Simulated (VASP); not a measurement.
# Mn (P6_3/mmc) in VASP: relaxation of cell and atoms with PBEsol

Aim: the relaxation of cell and atoms of Mn with PBEsol.

Everything below comes from runs of VASP 6.6.1. Logs are shortened: lines on timing, memory, paths and dates and some standing lists are left out, and cuts for length are marked.

## 1. The cell of the first run

Symmetry: P6_3/mmc, No. 194, hexagonal system. The conventional cell has a = 2.450 Å, b = 2.450 Å, c = 3.969 Å, α = 90.00°, β = 90.00°, γ = 120.00°. Within 3.2 Å of Mn (site symmetry -6m2) lie 12 Mn at 2.44 to 2.45 Å.

This isn't the form of Mn at room conditions, which is a 58-atom cubic cell.

## 2. Relaxation of cell and atoms, PBEsol

Contents of INCAR:

```
  PREC = Accurate
  ENCUT = 500
  EDIFF = 1E-7
  ISMEAR = 0
  SIGMA = 0.1
  LREAL = False
  LASPH = True
  NELM = 120
  ALGO = Normal
  ISIF = 3
  LWAVE = False
  LCHARG = False
  GGA = PS
  IBRION = 2
  NSW = 100
  EDIFFG = -0.01
  GGA_COMPAT = False
  NELMIN = 4
```

Contents of KPOINTS:

```
Automatic mesh
0
Gamma
  27 27 14
```

Contents of POSCAR:

```
Mn
1.0
    2.4503521347      0.0000000000      0.0000000000
   -1.2251760674      2.1220671969      0.0000000000
    0.0000000000      0.0000000000      3.9689857216
Mn
2
Direct
    0.6666666667      0.3333333333      0.7500000000
    0.3333333333      0.6666666667      0.2500000000
```

Potentials or basis: VASP PAW PBE potentials, release 64 (Mn_pv).

On the command line:

```sh
$ cat potpaw_PBE.64/Mn_pv/POTCAR > POTCAR
$ mpirun -np 1 vasp_std > vasp.out
```

OUTCAR:

```text
PREC = Accurate
   ENCUT = 500
   EDIFF = 1E-7
   ISMEAR = 0
   LREAL = False
   LASPH = True
   NELM = 120
   ISIF = 3
   GGA = PS
   IBRION = 2
   NSW = 100
   EDIFFG = -0.01
   NELMIN = 4

 ion  position               nearest neighbor table
   1  0.667  0.333  0.750-   2 2.44   2 2.44   2 2.44   2 2.44   2 2.44   2 2.44
   2  0.333  0.667  0.250-   1 2.44   1 2.44   1 2.44   1 2.44   1 2.44   1 2.44

  LATTYP: Found a hexagonal cell.
 ALAT       =     2.4503521347
 C/A-ratio  =     1.6197613663

  Lattice vectors:

 A1 = (   2.4503521347,   0.0000000000,   0.0000000000)
 A2 = (  -1.2251760674,   2.1220671969,   0.0000000000)
 A3 = (   0.0000000000,   0.0000000000,   3.9689857216)

Analysis of symmetry for initial positions (statically):
=====================================================================
 Subroutine PRICEL returns:
 Original cell was already a primitive cell.

 Routine SETGRP: Setting up the symmetry group for a
 hexagonal supercell.

 Subroutine GETGRP returns: Found 24 space group operations
 (whereof 12 operations were pure point group operations)
 out of a pool of 24 trial point group operations.

The static configuration has the point symmetry D_3d.
 The point group associated with its full space group is D_6h.

Analysis of symmetry for dynamics (positions and initial velocities):
=====================================================================
 Subroutine PRICEL returns:
 Original cell was already a primitive cell.

 Routine SETGRP: Setting up the symmetry group for a
 hexagonal supercell.

 Subroutine GETGRP returns: Found 24 space group operations
 (whereof 12 operations were pure point group operations)
 out of a pool of 24 trial point group operations.

The dynamic configuration has the point symmetry D_3d.
 The point group associated with its full space group is D_6h.

 Subroutine INISYM returns: Found 24 space group operations
 (whereof 12 operations are pure point group operations),
 and found     1 'primitive' translations

----------------------------------------------------------------------------------------

                                     Primitive cell

  volume of cell :      20.6380

  direct lattice vectors                    reciprocal lattice vectors
     2.450352135  0.000000000  0.000000000     0.408104609  0.235619306  0.000000000
    -1.225176067  2.122067197  0.000000000     0.000000000  0.471238612  0.000000000
     0.000000000  0.000000000  3.968985722     0.000000000  0.000000000  0.251953539

  length of vectors
     2.450352135  2.450352135  3.968985722     0.471238612  0.471238612  0.251953539

  position of ions in fractional coordinates (direct lattice)
     0.666666667  0.333333333  0.750000000
     0.333333333  0.666666667  0.250000000

  ion indices of the primitive-cell ions
   primitive index   ion index
                 1           1
                 2           2

----------------------------------------------------------------------------------------

 KPOINTS: Automatic mesh

Automatic generation of k-mesh.
 Grid dimensions read from file:
 generate k-points for:   27   27   14

 Generating k-lattice:

  Cartesian coordinates                     Fractional coordinates (reciprocal lattice)
     0.015114986  0.008726641  0.000000000     0.037037037  0.000000000  0.000000000
     0.000000000  0.017453282  0.000000000     0.000000000  0.037037037  0.000000000
     0.000000000  0.000000000  0.017996681     0.000000000  0.000000000  0.071428571

  Length of vectors
     0.017453282  0.017453282  0.017996681

  Shift w.r.t. Gamma in fractional coordinates (k-lattice)
     0.000000000  0.000000000  0.000000000

 Subroutine IBZKPT returns following result:
 ===========================================

 Found    600 irreducible k-points:

 Following reciprocal coordinates:
            Coordinates               Weight
  0.000000  0.000000  0.000000      1.000000
  0.037037  0.000000  0.000000      6.000000
  0.074074  0.000000  0.000000      6.000000
  0.111111  0.000000  0.000000      6.000000
  0.148148  0.000000  0.000000      6.000000
  0.185185  0.000000  0.000000      6.000000
[... 16 lines left out ...]
  0.333333  0.037037  0.000000     12.000000
  0.370370  0.037037  0.000000     12.000000
 [... further k-points ...]
   k-points           NKPTS =    600   k-points in BZ     NKDIM =    600   number of bands    NBANDS=     17
   number of dos      NEDOS =    301   number of ions     NIONS =      2
   total plane-waves  NPLWV =   9720
   dimension x,y,z NGX =    18 NGY =   18 NGZ =   30
   dimension x,y,z NGXF=    36 NGYF=   36 NGZF=   60
   ions per type =               2
   NGX,Y,Z   is equivalent  to a cutoff of  12.21, 12.21, 12.57 a.u.
   NGXF,Y,Z  is equivalent  to a cutoff of  24.42, 24.42, 25.13 a.u.
 SYSTEM =  unknown system
   PREC   = accura    normal or accurate (medium, high low for compatibility)
   ISTART =      0    job   : 0-new  1-cont  2-samecut
   ICHARG =      2    charge: 1-file 2-atom 10-const
   ISPIN  =      1    spin polarized calculation?
   LNONCOLLINEAR =      F non collinear calculations
   LSORBIT =      F    spin-orbit coupling
   LASPH  =      T    aspherical Exc in radial PAW
   ENCUT  =  500.0 eV  36.75 Ry    6.06 a.u.   4.47  4.47  7.24*2*pi/ulx,y,z
   NELM   =    120;   NELMIN=  4; NELMDL= -5     # of ELM steps
   EDIFF  = 0.1E-06   stopping-criterion for ELM
   LREAL  =      F    real-space projection
   EDIFFG = -.1E-01   stopping-criterion for IOM
   NSW    =    100    number of steps for IOM
   IBRION =      2    ionic relax: 0-MD 1-quasi-New 2-CG
   NFREE  =      1    steps in history (QN), initial steepest desc. (CG)
   ISIF   =      3    stress and relaxation
   ISYM   =      2    0-nonsym 1-usesym 2-fastsym
   POTIM  = 0.5000    time-step for ionic-motion
   TEBEG  =    0.0;   TEEND  =   0.0 temperature during run
   PSTRESS=    0.0 pullay stress
   NELECT =      26.0000    total number of electrons
   NUPDOWN=      -1.0000    fix difference up-down
   EMIN   =  10.00;   EMAX   =-10.00  energy-range for DOS
   EFERMI =   0.00;   METHOD = LEGACY
   ISMEAR =     0;   SIGMA  =   0.10  broadening in eV -4-tet -1-fermi 0-gaus
   EFERMI_NEDOS =   21; number of points for ismear=-14 and -15
   IALGO  =     38    algorithm
   IMIX   =      4    mixing-type and parameters
     AMIX     =   0.40;   BMIX     =  1.00
     AMIX_MAG =   1.60;   BMIX_MAG =  1.00
  volume/ion in A,a.u.               =      10.32        69.64
  Fermi-wavevector in a.u.,A,eV,Ry     =   1.768114  3.341251 42.534895  3.126227
  Thomas-Fermi vector in A             =   2.835365
   LORBIT       =      0    0 simple, 1 ext, 2 COOP (PROOUT), +10 PAW based schemes
   GGA     = PS    functional components
   LHFCALC =     F    Hartree Fock is set to
   AEXX    =    0.0000 exact exchange contribution
   IVDW    =     0    specifies the selected vdW correction
   LEPSILON=     F    determine dielectric tensor
   LRPA    =     F    only Hartree local field effects (RPA)
 conjugate gradient relaxation of ions
 non-spin polarized calculation
 Gauss-broadening in eV      SIGMA  =   0.10
  energy-cutoff  :      500.00
  volume of cell :       20.64
 maximum number of plane-waves:       544
 NGX is ok and might be reduce to    18
   NGX =  9   NGY =  9   NGZ = 15

--------------------------------------- Ionic step        1  -------------------------------------------

 number of electron      26.0000022 magnetization

 Free energy of the ion-electron system (eV)
  ---------------------------------------------------
  ext. energy  EPLUGINS =         0.00000000
  ---------------------------------------------------
  free energy    TOTEN  =       -19.42171919 eV

  energy without entropy =      -19.40873372  energy(sigma->0) =      -19.41522645

------------------------ aborting loop because EDIFF is reached ----------------------------------------

  FORCE on cell =-STRESS in cart. coord.  units (eV):
  Direction    XX          YY          ZZ          XY          YZ          ZX
  --------------------------------------------------------------------------------------
  -------------------------------------------------------------------------------------
  Total        0.0044434      0.0044434     -0.0821714     -0.0000000      0.0000000     -0.0000000
  in kB        0.3449506      0.3449506     -6.3791722     -0.0000000      0.0000000     -0.0000000
  external PRESSURE =      -1.8964237 kB  Pullay stress =       0.0000000 kB
[... 129 lines left out ...]
  energy  without entropy=      -19.4087260493  energy(sigma->0) =      -19.41524266

--------------------------------------- Ionic step        5  -------------------------------------------

 number of electron      26.0000020 magnetization

 Free energy of the ion-electron system (eV)
  ---------------------------------------------------
  ext. energy  EPLUGINS =         0.00000000
  ---------------------------------------------------
  free energy    TOTEN  =       -19.42177631 eV

  energy without entropy =      -19.40877007  energy(sigma->0) =      -19.41527319

 E-fermi :  10.7814     XC(G=0): -14.4414

 val. band max:       10.7794765728   @ k =   0.1111   0.0000   0.0000
 cond. band min:      10.7814454375   @ k =   0.1481   0.0000   0.0714
 fundamental gap:      0.0019688647
 Fermi energy:        10.7813910531

 k-point     1 :       0.0000    0.0000    0.0000
  band No.  band energies     occupation
      1     -37.4077      2.00000
      2     -36.6417      2.00000
      3     -36.6417      2.00000
      4     -36.5215      2.00000
      5     -36.5215      2.00000
      6     -36.5097      2.00000
[... 9 lines left out ...]
     16      11.5944      0.00000
     17      12.4966      0.00000
[... 443 lines left out ...]
      1     -37.2238      2.00000
      2     -37.0839      2.00000
      3     -37.0782      2.00000
      4     -36.8177      2.00000
      5     -36.6731      2.00000
      6     -36.6213      2.00000
[... 9 lines left out ...]
     16      12.8483      0.00000
     17      13.0571      0.00000

 [... further k-points ...]

------------------------ aborting loop because EDIFF is reached ----------------------------------------

  FORCE on cell =-STRESS in cart. coord.  units (eV):
  Direction    XX          YY          ZZ          XY          YZ          ZX
  --------------------------------------------------------------------------------------
  -------------------------------------------------------------------------------------
  Total       -0.0026706     -0.0026706     -0.0046798      0.0000000      0.0000000     -0.0000000
  in kB       -0.2074578     -0.2074578     -0.3635402      0.0000000      0.0000000     -0.0000000
  external PRESSURE =      -0.2594852 kB  Pullay stress =       0.0000000 kB
[... 17 lines left out ...]
  FREE ENERGIE OF THE ION-ELECTRON SYSTEM (eV)
  ---------------------------------------------------
  free  energy   TOTEN  =       -19.4217763079 eV

  energy  without entropy=      -19.4087700661  energy(sigma->0) =      -19.41527319

 reached required accuracy - stopping structural energy minimisation
```

Run time: 11 min. Hardware: 1 thread of Oxide Virtual Turin-like, shared host; peak memory 0.23 GiB.

What came out:

| Quantity | Value |
| --- | --- |
| Free energy | -19.4218 eV |
| Relaxed volume | 10.31 Å³/atom |
| Relaxed cell | a = 2.451 Å, b = 2.451 Å, c = 3.963 Å, α = 90.00°, β = 90.00°, γ = 120.00° |
| Space group after relaxing (to 0.1 Å) | P6_3/mmc (No. 194) |
| Energy gained by relaxing | 0.0 meV/atom |
| Ionic steps | 5 |
| Pressure after relaxing | 0.0 GPa |
| Band gap on the k mesh | zero (bands 13 and 14 overlap by 2.37 eV) |

Final structure:
```
Mn
1.0
     2.45126    0.00000    0.00000
    -1.22563    2.12285    0.00000
     0.00000    0.00000    3.96348
Mn
2
Direct
  0.66667 0.33333 0.75000
  0.33333 0.66667 0.25000
```

Levels at points of the mesh, in eV from the Fermi level:
```
           k point  band 11  band 12  band 13  band 14  band 15  band 16
(0.00, 0.00, 0.00)    -1.00    -0.50    -0.50     0.05     0.05     0.81
(0.00, 0.00, 0.50)    -1.09    -1.09    -1.09    -1.09     1.27     1.27
```

Caveat: the PAW data sets were made with another functional, which shifts forces and pressure a little; the run has no spin polarisation. Spin polarisation is off, so any magnetic state and its effect on volume and gap are missing.
